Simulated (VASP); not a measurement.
## Al32H (a cell with a defect): single point with PBE

System: Al32H (a cell with a defect).

```xyz
33
Lattice="8.1000 0.0000 0.0000 0.0000 8.1000 0.0000 0.0000 0.0000 8.1000" Properties=species:S:1:pos:R:3 pbc="T T T"
Al    4.0603   -0.0495    0.0192
Al    6.0629    1.9956    0.0175
Al    6.0648   -0.0426    2.0163
Al   -0.0088   -0.0308   -0.0110
Al    2.0127    2.0383   -0.0073
Al    4.0815    3.9951   -0.0025
Al    6.1099    6.0631   -0.0111
Al    1.9364    0.0708    1.9351
Al    4.0585    1.9845    2.0169
Al    6.1018    3.9909    2.0125
Al    4.0965   -0.0104    4.0943
Al    6.0834    2.0181    4.0650
Al    6.0869   -0.0479    6.0852
Al    0.0226    4.0234    0.0204
Al    2.0303    6.0724    0.0197
Al   -0.0052    2.0384    2.0111
Al    2.0319    4.0288    2.0303
Al    4.1723    5.9862    1.9453
Al    0.0213   -0.0493    4.0582
Al    2.0185    1.9845    4.0564
Al    4.0577    4.0264    4.0553
Al    6.0656    6.0591    4.0595
Al    2.0181   -0.0427    6.0628
Al    4.0674    2.0179    6.0816
Al    6.0660    4.0158    6.0642
Al    0.0218    6.0724    2.0285
Al   -0.0003    3.9951    4.0792
Al    1.9468    5.9866    4.1694
Al    0.0196    1.9957    6.0609
Al    2.0141    3.9912    6.0998
Al    4.0615    6.0592    6.0635
Al   -0.0086    6.0631    6.1080
H     2.9229    6.9539    2.9201
```

```json
{
 "Program": "VASP 6.6.1",
 "Task": "single point",
 "Functional": "PBE",
 "Potentials or basis": "VASP PAW PBE potentials, release 64 (Al, H)",
 "Cutoff": "400 eV",
 "k mesh": "2 × 2 × 2",
 "Occupations": "gaussian, width 0.05 eV",
 "Spin": "no spin polarisation"
}
```

```yaml
Pressure: 0.9 GPa
Largest_force: 0.238 eV/Å
Band_gap_on_the_k_mesh: zero (an odd number of electrons rules out a gap without spin polarisation)
```

Forces on the atoms (eV/Å):
```
Al  -0.002 -0.008 -0.001
Al  -0.003 -0.001 -0.001
Al  -0.006 -0.008  0.000
Al  -0.010 -0.009 -0.010
Al  -0.006 -0.003 -0.003
Al  -0.004 -0.010 -0.010
Al  -0.010  0.001 -0.006
Al  -0.009 -0.033 -0.009
Al  -0.002 -0.003  0.000
Al  -0.010 -0.004 -0.007
Al   0.002  0.002  0.002
Al  -0.006  0.000  0.004
Al  -0.005  0.003 -0.006
Al   0.002  0.000  0.002
Al  -0.005  0.002  0.007
Al  -0.004 -0.003 -0.007
Al  -0.002  0.007 -0.003
Al  -0.019 -0.012 -0.021
Al  -0.001 -0.007 -0.002
Al   0.000 -0.003 -0.002
Al  -0.002  0.002 -0.002
Al  -0.006  0.006 -0.001
Al   0.000 -0.008 -0.005
Al   0.003  0.001 -0.006
Al  -0.005 -0.001 -0.005
Al   0.006  0.002 -0.005
Al  -0.011 -0.011 -0.004
Al  -0.020 -0.011 -0.019
Al  -0.001 -0.001 -0.003
Al  -0.007 -0.004 -0.011
Al  -0.001  0.006 -0.006
Al  -0.007  0.001 -0.010
H    0.148  0.110  0.150
```

Stress tensor (GPa, compression positive):
```
 0.76 -0.15 -0.13
-0.15  1.12 -0.15
-0.13 -0.15  0.76
```

Levels at points of the mesh, in eV from the Fermi level:
| k point | band 44 | band 45 | band 46 | band 47 | band 48 | band 49 | band 50 | band 51 | band 52 | band 53 |
| --- | --- | --- | --- | --- | --- | --- | --- | --- | --- | --- |
| (0.00, 0.00, 0.00) | -0.41 | -0.36 | 0.47 | 0.48 | 0.49 | 0.55 | 0.55 | 0.56 | 1.04 | 1.35 |
| (0.50, 0.00, 0.00) | -0.70 | -0.40 | -0.06 | -0.04 | -0.03 | 0.06 | 0.07 | 0.08 | 0.09 | 1.40 |
| (0.00, 0.50, 0.00) | -0.71 | -0.39 | -0.06 | -0.03 | -0.02 | 0.00 | 0.06 | 0.09 | 0.12 | 1.41 |
| (0.00, 0.00, 0.50) | -0.70 | -0.40 | -0.06 | -0.04 | -0.03 | 0.06 | 0.07 | 0.08 | 0.09 | 1.40 |
| (0.50, 0.50, 0.00) | -0.98 | -0.13 | -0.08 | -0.06 | -0.05 | 0.77 | 1.08 | 1.10 | 1.15 | 1.16 |
| (0.00, 0.50, 0.50) | -0.98 | -0.13 | -0.08 | -0.06 | -0.05 | 0.78 | 1.08 | 1.10 | 1.15 | 1.16 |
| (0.50, 0.00, 0.50) | -0.99 | -0.13 | -0.08 | -0.06 | -0.05 | 0.69 | 1.12 | 1.12 | 1.14 | 1.19 |
| (0.50, 0.50, 0.50) | -0.40 | -0.40 | -0.39 | -0.39 | -0.38 | -0.38 | -0.38 | -0.38 | -0.37 | -0.37 |

Run time: 7.8 min on 1 thread of Intel Xeon 8259CL, with other jobs on the host, peak memory 0.44 GiB.

Caveat: the k points lie up to 0.39 Å⁻¹ apart, too coarse for converged energies and pressures of a metal.
